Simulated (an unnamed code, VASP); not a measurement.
One calculation of AlP, two programs

```
CELL_PARAMETERS angstrom
3.74500 0.00000 0.00000
-1.87250 3.24327 0.00000
0.00000 0.00000 28.00000
ATOMIC_POSITIONS crystal
Al 0.33333 0.66667 0.51786
P 0.66667 0.33333 0.48214
```

Alike in both runs: task single point; functional PBE; dispersion D3(BJ); k mesh 9 × 9 × 1; occupations gaussian, width 0.02 eV; no spin polarisation.

|  | VASP | unnamed code |
| --- | --- | --- |
| version | VASP 6.6.1 | unnamed code |
| potentials or method | VASP PAW PBE potentials, release 64 (Al, P), cutoff 400 eV | scalar-relativistic, plane waves, PAW |
| valence electrons in the cell | 8 | 8 |

The unnamed code gave:

```
gap on the k mesh at the Fermi level (eV) : 0.64
least direct gap on the mesh (eV)         : 0.68
rms of the force components (eV/Å)        : 1.259
```

Which values does VASP return?

gap on the k mesh at the Fermi level (eV): 0.63; least direct gap on the mesh (eV): 0.67; rms of the force components (eV/Å): 1.268.

Atom by atom the forces differ by 0.008 eV/Å (rms over components).

How long it took:

- unnamed code: 3.1 s of wall time on 1 thread of an Intel Xeon 6975P-C (Granite Rapids), started by `dft run input.yaml --threads 1 --pin off --max-ram 3072MiB --backend cpu --events-out ev --progress --plain --runs-dir out`.

Each time is that of a single run on a shared host, so it is rough. A time includes anything else that the run computed. The unnamed code was a development build. These times show the scale of the cost.
